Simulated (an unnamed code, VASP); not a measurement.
**Two plane-wave programs on PtSe2**

```
Pt Se
1.0
     3.72400    0.00000    0.00000
    -1.86200    3.22508    0.00000
     0.00000    0.00000    5.06200
Pt Se
1 2
Cartesian
  0.0000 0.0000 0.0000
  1.8620 1.0750 3.7965
  0.0000 2.1501 1.2655
```

Alike in both runs: task single point; functional PBE-based screened hybrid with a share of 0.4 of exact exchange and HFSCREEN = 0.2; k mesh 4 × 4 × 3; occupations fermi-dirac, width 0.05 eV; no spin polarisation.

```csv
,VASP,unnamed code
version,VASP 6.6.1,unnamed code
potentials or method,"VASP PAW PBE potentials, release 64 (Pt, Se)",unnamed-code PAW
plane-wave cutoff (eV),520,420
valence electrons in the cell,22,50
```

|  | VASP | unnamed code | unnamed code less VASP |
| --- | --- | --- | --- |
| pressure (GPa) | -0.5 | -0.1 | +0.38 |
| traceless stress, the component that is largest in VASP (GPa) | 0.71 | 0.59 | -0.124 |
| rms of the force components (eV/Å) | 0.103 | 0.096 | -0.0073 |

VASP's potentials were made for PBE, not for PBE-based screened hybrid. Atom by atom the forces differ by 0.007 eV/Å (rms over components). VASP's potentials hold 22 valence electrons a cell and the unnamed code's 50, so a difference there can come from the potentials and not from the codes.

The k mesh is coarse, so the values compare programs but aren't converged. Neither program's run includes spin-orbit coupling.

How long it took:

- unnamed code: 8.7 s of wall time on 1 NVIDIA H100 GPU, with 2 threads of an AMD EPYC 7R13 (Zen 3).

Each time is that of a single run on a host shared with other jobs, which can slow it. A run may also have computed things that aren't shown. The unnamed code was a development build. These times show the scale of the cost.
